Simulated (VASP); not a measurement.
# Sn4O7 (a cell with a defect) in VASP: a series of runs

Runs on Sn4O7 (a cell with a defect). Level: PBE+D3(BJ). Tasks: single point.

Everything below comes from runs of VASP 6.6.1. Logs are shortened: lines on timing, memory, paths and dates and some standing lists are left out, and cuts for length are marked.

### Step 1. The cell of the first run

The cell holds a defect, 11 atoms: a = 5.692 Å, b = 5.692 Å, c = 5.692 Å, α = 69.33°, β = 69.33°, γ = 69.33°.

### Step 2. Single point, PBE+D3(BJ)

INCAR reads:

```
PREC = Accurate
ENCUT = 520
EDIFF = 1E-6
ISMEAR = 0
SIGMA = 0.05
LREAL = F
LASPH = T
NELM = 80
ALGO = Normal
ISIF = 2
LWAVE = F
LCHARG = F
GGA = PE
IVDW = 12
NELECT = 96.0
NBANDS = 60
KPAR = 4
```

KPOINTS reads:

```
regular mesh
0
Gamma
  6 6 6
```

POSCAR reads:

```
Sn4O7
1.0
   -3.2376496260     -1.8692578831      4.2923370236
    3.2376496260     -1.8692578831      4.2923370236
    0.0000000000      3.7385157663      4.2923370236
Sn O
4 7
Direct
    0.5000000000      0.5000000000      0.5000000000
    0.0000000000      0.0000000000      0.5000000000
    0.0000000000      0.5000000000      0.0000000000
    0.5000000000      0.0000000000      0.0000000000
    0.7436146560      0.7436146560      0.2436146560
    0.7436146560      0.2436146560      0.7436146560
    0.2436146560      0.7436146560      0.7436146560
    0.7563853440      0.7563853440      0.7563853440
    0.2563853440      0.2563853440      0.7563853440
    0.2563853440      0.7563853440      0.2563853440
    1.0099803841      0.2185690747      0.2505773700
```

Potentials or basis: VASP PAW PBE potentials, release 64 (Sn_d, O).

Started as:

```sh
$ cat potpaw_PBE.64/Sn_d/POTCAR potpaw_PBE.64/O/POTCAR > POTCAR
$ mpirun -np 4 vasp_std > vasp.out
```

OUTCAR:

```text
PREC = Accurate
   ENCUT = 520
   EDIFF = 1E-6
   ISMEAR = 0
   LREAL = F
   LASPH = T
   NELM = 80
   ISIF = 2
   GGA = PE
   IVDW = 12
   NELECT = 96.0
 IVDW          = 12

 ion  position               nearest neighbor table
   1  0.500  0.500  0.500-   6 2.12   7 2.12  10 2.12   9 2.12   5 2.12   2 3.24   2 3.24   3 3.24
                             4 3.24   4 3.24   3 3.24
   2  0.000  0.000  0.500-  11 1.52   7 2.12  10 2.12   6 2.12   8 2.12   1 3.24   1 3.24   3 3.24
                             3 3.24   4 3.24   4 3.24
   3  0.000  0.500  0.000-  11 1.73   8 2.12   9 2.12   5 2.12   7 2.12   4 3.24   4 3.24   2 3.24
                             1 3.24   1 3.24   2 3.24
   4  0.500  0.000  0.000-   5 2.12   8 2.12   9 2.12   6 2.12  10 2.12  11 2.71   3 3.24   3 3.24
                             1 3.24   1 3.24   2 3.24   2 3.24
   5  0.744  0.744  0.244-   3 2.12   4 2.12   1 2.12
   6  0.744  0.244  0.744-   1 2.12   2 2.12   4 2.12
   7  0.244  0.744  0.744-   1 2.12   2 2.12   3 2.12
   8  0.756  0.756  0.756-   3 2.12   4 2.12   2 2.12
   9  0.256  0.256  0.756-   3 2.12   4 2.12   1 2.12
  10  0.256  0.756  0.256-   1 2.12   2 2.12   4 2.12
  11  0.010  0.219  0.251-   2 1.52   3 1.73   4 2.71

  LATTYP: Found a trigonal (rhomboedric) cell.
 ALAT       =     5.6921575223
 COS(alpha) =     0.3529529344

  Lattice vectors:

 A1 = (  -3.2376496260,  -1.8692578831,   4.2923370236)
 A2 = (   3.2376496260,  -1.8692578831,   4.2923370236)
 A3 = (   0.0000000000,   3.7385157663,   4.2923370236)

Analysis of symmetry for initial positions (statically):
=====================================================================
 Subroutine PRICEL returns:
 Original cell was already a primitive cell.

 Routine SETGRP: Setting up the symmetry group for a
 trigonal (rhombohedral) supercell.

 Subroutine GETGRP returns: Found  1 space group operations
 (whereof  1 operations were pure point group operations)
 out of a pool of 12 trial point group operations.

The static configuration has the point symmetry C_1 .

Analysis of symmetry for dynamics (positions and initial velocities):
=====================================================================
 Subroutine PRICEL returns:
 Original cell was already a primitive cell.

 Routine SETGRP: Setting up the symmetry group for a
 trigonal (rhombohedral) supercell.

 Subroutine GETGRP returns: Found  1 space group operations
 (whereof  1 operations were pure point group operations)
 out of a pool of 12 trial point group operations.

The dynamic configuration has the point symmetry C_1 .

 Subroutine INISYM returns: Found  1 space group operations
 (whereof  1 operations are pure point group operations),
 and found     1 'primitive' translations

----------------------------------------------------------------------------------------

                                     Primitive cell

  volume of cell :     155.8634

  direct lattice vectors                    reciprocal lattice vectors
    -3.237649626 -1.869257883  4.292337024    -0.154433017 -0.089161944  0.077657773
     3.237649626 -1.869257883  4.292337024     0.154433017 -0.089161944  0.077657773
     0.000000000  3.738515766  4.292337024     0.000000000  0.178323888  0.077657773

  length of vectors
     5.692157522  5.692157522  5.692157522     0.194499714  0.194499714  0.194499714

  position of ions in fractional coordinates (direct lattice)
     0.500000000  0.500000000  0.500000000
     1.000000000  1.000000000  0.500000000
     1.000000000  0.500000000  1.000000000
     0.500000000  1.000000000  1.000000000
     0.743614656  0.743614656  0.243614656
     0.743614656  0.243614656  0.743614656
     0.243614656  0.743614656  0.743614656
     0.756385344  0.756385344  0.756385344
     0.256385344  0.256385344  0.756385344
     0.256385344  0.756385344  0.256385344
     0.009980384  0.218569075  0.250577370

  ion indices of the primitive-cell ions
   primitive index   ion index
                 1           1
                 2           2
                 3           3
                 4           4
                 5           5
                 6           6
                 7           7
                 8           8
                 9           9
                10          10
                11          11

----------------------------------------------------------------------------------------

 KPOINTS: regular mesh

Automatic generation of k-mesh.
 Grid dimensions read from file:
 generate k-points for:    6    6    6

 Generating k-lattice:

  Cartesian coordinates                     Fractional coordinates (reciprocal lattice)
    -0.025738836 -0.014860324  0.012942962     0.166666667 -0.000000000 -0.000000000
     0.025738836 -0.014860324  0.012942962    -0.000000000  0.166666667 -0.000000000
     0.000000000  0.029720648  0.012942962     0.000000000  0.000000000  0.166666667

  Length of vectors
     0.032416619  0.032416619  0.032416619

[... 54 lines left out ...]
   EFERMI_NEDOS =   21; number of points for ismear=-14 and -15
   IALGO  =     38    algorithm
   IMIX   =      4    mixing-type and parameters
     AMIX     =   0.40;   BMIX     =  1.00
     AMIX_MAG =   1.60;   BMIX_MAG =  1.00
  volume/ion in A,a.u.               =      14.17        95.62
  Fermi-wavevector in a.u.,A,eV,Ry     =   1.392891  2.632183 26.397288  1.940146
  Thomas-Fermi vector in A             =   2.516590
   LORBIT       =      0    0 simple, 1 ext, 2 COOP (PROOUT), +10 PAW based schemes
   GGA     = PE    functional components
   LHFCALC =     F    Hartree Fock is set to
   AEXX    =    0.0000 exact exchange contribution
   IVDW    =    12    specifies the selected vdW correction
   LEPSILON=     F    determine dielectric tensor
   LRPA    =     F    only Hartree local field effects (RPA)
 non-spin polarized calculation
 Gauss-broadening in eV      SIGMA  =   0.05
  energy-cutoff  :      520.00
  volume of cell :      155.86
 maximum number of plane-waves:      4214
   NGX = 21   NGY = 21   NGZ = 21

 number of electron      95.9999996 magnetization

 Free energy of the ion-electron system (eV)
  ---------------------------------------------------
  ext. energy  EPLUGINS =         0.00000000
  ---------------------------------------------------
  free energy    TOTEN  =       -70.40101826 eV

  energy without entropy =      -70.40077263  energy(sigma->0) =      -70.40089544

 E-fermi :   4.9890     XC(G=0): -10.0550

 val. band max:        4.9552536532   @ k =   0.0000   0.0000   0.0000
 cond. band min:       5.0141218698   @ k =   0.0000   0.0000   0.0000
 fundamental gap:      0.0588682166
 Fermi energy:         4.9889780593

 k-point     1 :       0.0000    0.0000    0.0000
  band No.  band energies     occupation
      1     -19.3565      2.00000
      2     -16.2618      2.00000
      3     -16.0499      2.00000
      4     -15.9704      2.00000
      5     -15.8993      2.00000
      6     -15.5107      2.00000
[... 52 lines left out ...]
     59      13.9984      0.00000
     60      14.4430      0.00000

 k-point     2 :       0.1667    0.0000    0.0000
  band No.  band energies     occupation
      1     -19.3557      2.00000
      2     -16.2287      2.00000
      3     -16.0249      2.00000
      4     -15.9702      2.00000
      5     -15.8738      2.00000
      6     -15.5102      2.00000
[... 52 lines left out ...]
     59      14.1817      0.00000
     60      14.5621      0.00000

 k-point     3 :       0.0000    0.1667    0.0000
  band No.  band energies     occupation
      1     -19.3453      2.00000
      2     -16.2444      2.00000
      3     -16.0380      2.00000
      4     -15.9582      2.00000
      5     -15.8737      2.00000
      6     -15.5129      2.00000
[... 1312 lines left out ...]
     59      13.7150      0.00000
     60      14.6100      0.00000

 k-point    24 :       0.1667    0.0000    0.5000
  band No.  band energies     occupation
      1     -19.3105      2.00000
      2     -16.2544      2.00000
      3     -15.8879      2.00000
      4     -15.8187      2.00000
      5     -15.7888      2.00000
      6     -15.7000      2.00000
[... 52 lines left out ...]
     59      13.7423      0.00000
     60      14.6392      0.00000

 [... further k-points ...]

------------------------ aborting loop because EDIFF is reached ----------------------------------------

 Edisp (eV)   -2.20087

 E8    (eV) :    -0.8896

  FORCE on cell =-STRESS in cart. coord.  units (eV):
  Direction    XX          YY          ZZ          XY          YZ          ZX
  --------------------------------------------------------------------------------------
  -------------------------------------------------------------------------------------
  Total      -4.01674    19.22895   -26.40999   -17.26787     1.76960     0.23893
  in kB     -41.28959   197.66146  -271.47803  -177.50285    18.19042     2.45609
  external pressure =      -38.37 kB  Pullay stress =        0.00 kB

 VOLUME and BASIS-vectors are now :
 -----------------------------------------------------------------------------
  energy-cutoff  :      520.00
  volume of cell :      155.86
      direct lattice vectors                 reciprocal lattice vectors
    -3.237649626 -1.869257883  4.292337024    -0.154433017 -0.089161944  0.077657773
     3.237649626 -1.869257883  4.292337024     0.154433017 -0.089161944  0.077657773
     0.000000000  3.738515766  4.292337024     0.000000000  0.178323888  0.077657773

 POSITION                                       TOTAL-FORCE (eV/Angst)
 -----------------------------------------------------------------------------------
      0.00000      0.00000      6.43851         2.118399      1.200302      2.164884
      0.00000      1.86926      2.14617       -12.641268     24.855015      1.382143
      1.61882     -0.93463      2.14617         6.041033     -9.670361      0.355378
     -1.61882     -0.93463      2.14617        -1.838359     -1.054454     -2.497843
      0.00000     -1.86926      7.42937        -0.160181      0.546498     -0.130706
     -1.61882      0.93463      7.42937         0.704840      0.010860     -0.055685
      1.61882      0.93463      7.42937        -0.167222      0.009194     -0.009373
      0.00000      0.00000      9.73998         0.080501      0.153164      0.026650
      0.00000      1.86926      5.44765        -0.547222     -0.058012      0.134399
      1.61882     -0.93463      5.44765        -1.035240     -0.465715     -0.008710
      0.67534      0.50957      2.05657         7.444718    -15.526491     -1.361138
 -----------------------------------------------------------------------------------
    total drift:                                0.000675     -0.000408     -0.000009

  FREE ENERGIE OF THE ION-ELECTRON SYSTEM (eV)
  ---------------------------------------------------
  free  energy   TOTEN  =       -72.6018837593 eV

  energy  without entropy=      -72.6016381234  energy(sigma->0) =      -72.60176094
```

Wall time 6.1 min (4 MPI ranks of Oxide Virtual Turin-like, shared host); peak memory 0.75 GiB.

What came out:

```
Free energy                : -72.6019 eV
Largest force              : 27.919 eV/Å
Dispersion energy per atom : -0.200 eV
```

Forces in eV/Å, atoms in the order of the input:
```
Sn    2.118   1.200   2.165
Sn  -12.641  24.855   1.382
Sn    6.041  -9.670   0.355
Sn   -1.838  -1.054  -2.498
O    -0.160   0.546  -0.131
O     0.705   0.011  -0.056
O    -0.167   0.009  -0.009
O     0.081   0.153   0.027
O    -0.547  -0.058   0.134
O    -1.035  -0.466  -0.009
O     7.445 -15.526  -1.361
```

Levels at points of the mesh, in eV from the Fermi level:
| k point | band 44 | band 45 | band 46 | band 47 | band 48 | band 49 | band 50 | band 51 | band 52 | band 53 |
| --- | --- | --- | --- | --- | --- | --- | --- | --- | --- | --- |
| (0.00, 0.00, 0.00) | -0.95 | -0.89 | -0.63 | -0.58 | -0.03 | 0.03 | 2.86 | 3.77 | 5.12 | 5.16 |
| (0.50, 0.00, 0.00) | -1.51 | -0.91 | -0.81 | -0.39 | -0.30 | 1.68 | 2.65 | 3.51 | 5.47 | 5.94 |
| (0.00, 0.50, 0.00) | -1.15 | -0.85 | -0.84 | -0.60 | -0.13 | 1.69 | 2.47 | 4.16 | 4.86 | 5.14 |
| (0.00, 0.00, 0.50) | -1.16 | -0.85 | -0.84 | -0.61 | -0.13 | 1.67 | 2.46 | 4.23 | 4.77 | 5.12 |
| (0.50, 0.50, 0.00) | -1.74 | -1.42 | -1.32 | -0.54 | -0.44 | 2.31 | 2.41 | 4.39 | 4.81 | 5.14 |
| (0.50, 0.00, 0.50) | -1.76 | -1.43 | -1.31 | -0.50 | -0.49 | 2.34 | 2.40 | 4.32 | 4.86 | 5.20 |
| (0.00, 0.50, 0.50) | -1.52 | -1.35 | -1.06 | -0.68 | -0.21 | 1.96 | 2.38 | 3.94 | 5.48 | 5.92 |
| (0.50, 0.50, 0.50) | -1.50 | -1.45 | -1.40 | -1.23 | -1.22 | 1.58 | 2.70 | 4.20 | 5.01 | 5.85 |

Caveat: the cell carries a net charge on a neutralising background, which shifts energy and pressure; the cell differs from its parent crystal (atoms taken out, atom 11 moved 0.500 of the way to it and -0.167 Å across, host rigid); the cell is charged against a uniform background, so pressure and absolute levels hang on convention; spin-orbit coupling is left out, which moves the levels of the heavy elements.

### Step 3. Single point, PBE+D3(BJ)

INCAR reads:

```
SYSTEM = Sn4O7
ALGO = Normal
EDIFF = 1E-6
ENCUT = 520
GGA = PE
ISIF = 2
ISMEAR = 0
IVDW = 12
KPAR = 4
LASPH = .True.
LCHARG = .False.
LREAL = .False.
LWAVE = .False.
NBANDS = 60
NELECT = 96.0
NELM = 100
PREC = Accurate
SIGMA = 0.05
```

KPOINTS reads:

```
k-points
0
Gamma
  6 6 6
  0 0 0
```

POSCAR, as its differences from that of step 2:

```diff
@@ -18,2 +18,2 @@
     0.2563853440      0.7563853440      0.2563853440
-    1.0099803841      0.2185690747      0.2505773700
+    0.9287592578      0.2206979484      0.2527062437
```

Potentials or basis: VASP PAW PBE potentials, release 64 (Sn_d, O).

Started as:

```sh
$ cat potpaw_PBE.64/Sn_d/POTCAR potpaw_PBE.64/O/POTCAR > POTCAR
$ mpirun -np 4 vasp_std > vasp.out
```

It took 11 min on 4 MPI ranks of Oxide Virtual Turin-like, shared host; peak memory 0.75 GiB.

The run converged. Its results:

| Quantity | Value |
| --- | --- |
| Free energy | -74.4147 eV |
| Largest force | 21.015 eV/Å |
| Dispersion energy per atom | -0.200 eV |

Forces in eV/Å, atoms in the order of the input:
```
Sn    1.150   0.692   2.243
Sn  -11.937  16.771   4.228
Sn    4.230  -7.582   0.681
Sn   -2.450  -1.442  -2.171
O    -0.068   0.531  -0.085
O     0.721   0.191   0.072
O    -0.111  -0.065   0.134
O     0.065   0.218   0.139
O    -0.390   0.302   0.245
O    -0.485  -0.559   0.195
O     9.274  -9.057  -5.682
```

Levels at points of the mesh, in eV from the Fermi level:
```csv
k point,band 44,band 45,band 46,band 47,band 48,band 49,band 50,band 51,band 52,band 53
"(0.00, 0.00, 0.00)",-0.95,-0.91,-0.60,-0.56,-0.13,0.02,2.95,3.73,4.73,5.16
"(0.50, 0.00, 0.00)",-1.46,-0.94,-0.74,-0.46,-0.19,1.48,2.79,3.44,5.16,5.59
"(0.00, 0.50, 0.00)",-1.11,-0.84,-0.81,-0.59,-0.10,1.56,2.62,3.64,4.69,5.52
"(0.00, 0.00, 0.50)",-1.11,-0.87,-0.82,-0.57,-0.09,1.51,2.58,3.98,4.33,5.30
"(0.50, 0.50, 0.00)",-1.63,-1.48,-1.23,-0.56,-0.40,1.97,2.74,4.03,4.31,5.50
"(0.50, 0.00, 0.50)",-1.61,-1.42,-1.26,-0.62,-0.35,2.01,2.78,3.74,4.55,5.80
"(0.00, 0.50, 0.50)",-1.52,-1.32,-1.01,-0.65,-0.23,1.77,2.75,3.58,4.77,5.89
"(0.50, 0.50, 0.50)",-1.47,-1.44,-1.37,-1.24,-1.21,1.48,2.81,3.98,4.94,5.15
```

Caveat: the cell carries a net charge on a neutralising background, which shifts energy and pressure; the cell differs from its parent crystal (atoms taken out, atom 11 moved 0.333 of the way to it and -0.167 Å across, host rigid); the cell is charged against a uniform background, so pressure and absolute levels hang on convention; spin-orbit coupling is left out, which moves the levels of the heavy elements.

### Step 4. Single point, PBE+D3(BJ)

INCAR reads:

```
SYSTEM = Sn4O7
PREC = Accurate ; ENCUT = 520
EDIFF = 1E-6 ; ISMEAR = 0
SIGMA = 0.05 ; LREAL = .FALSE.
LASPH = .TRUE. ; NELM = 100
ALGO = Normal ; ISIF = 2
LWAVE = .FALSE. ; LCHARG = .FALSE.
GGA = PE ; IVDW = 12
NBANDS = 60 ; NELECT = 96.0
KPAR = 4
```

KPOINTS reads:

```
Automatic mesh
0
G
  6 6 6
  0 0 0
```

POSCAR, as its differences from that of step 3:

```diff
@@ -18,2 +18,2 @@
     0.2563853440      0.7563853440      0.2563853440
-    0.9287592578      0.2206979484      0.2527062437
+    0.8475868544      0.2228255450      0.2548338403
```

Started as:

```sh
$ cat potpaw_PBE.64/Sn_d/POTCAR potpaw_PBE.64/O/POTCAR > POTCAR
$ mpirun -np 4 vasp_std > vasp.out
```

It took 7 min on 4 MPI ranks of Oxide Virtual Turin-like, shared host; peak memory 0.75 GiB.

It converged, with:

- Free energy: -77.0240 eV
- Largest force: 8.956 eV/Å
- Dispersion energy per atom: -0.200 eV

Forces in eV/Å, atoms in the order of the input:
```
Sn   0.143  0.175  1.904
Sn  -5.185  7.066  1.845
Sn   2.697 -3.440 -0.484
Sn  -2.627 -1.571 -1.772
O   -0.141  0.454 -0.030
O    0.537  0.160  0.208
O   -0.110 -0.101  0.267
O    0.011  0.210  0.217
O   -0.181  0.732  0.326
O    0.178 -0.596  0.338
O    4.678 -3.089 -2.820
```

Levels at points of the mesh, in eV from the Fermi level:
```
           k point  band 46  band 47  band 48  band 49  band 50  band 51
(0.00, 0.00, 0.00)    -0.57    -0.51    -0.42     0.03     3.15     3.59
(0.50, 0.00, 0.00)    -0.64    -0.55    -0.11     1.12     2.48     3.87
(0.00, 0.50, 0.00)    -0.75    -0.59    -0.10     1.22     2.42     3.82
(0.00, 0.00, 0.50)    -0.78    -0.55    -0.08     1.17     2.55     3.76
(0.50, 0.50, 0.00)    -1.14    -0.62    -0.35     1.60     2.81     3.63
(0.50, 0.00, 0.50)    -1.17    -0.69    -0.29     1.66     2.65     3.84
(0.00, 0.50, 0.50)    -0.96    -0.60    -0.28     1.56     2.68     3.64
(0.50, 0.50, 0.50)    -1.35    -1.27    -1.24     1.19     3.26     3.60
```

Caveat: the cell carries a net charge on a neutralising background, which shifts energy and pressure; the cell differs from its parent crystal (atoms taken out, atom 11 moved 0.167 of the way to it and -0.167 Å across, host rigid); the cell is charged against a uniform background, so pressure and absolute levels hang on convention; spin-orbit coupling is left out, which moves the levels of the heavy elements.
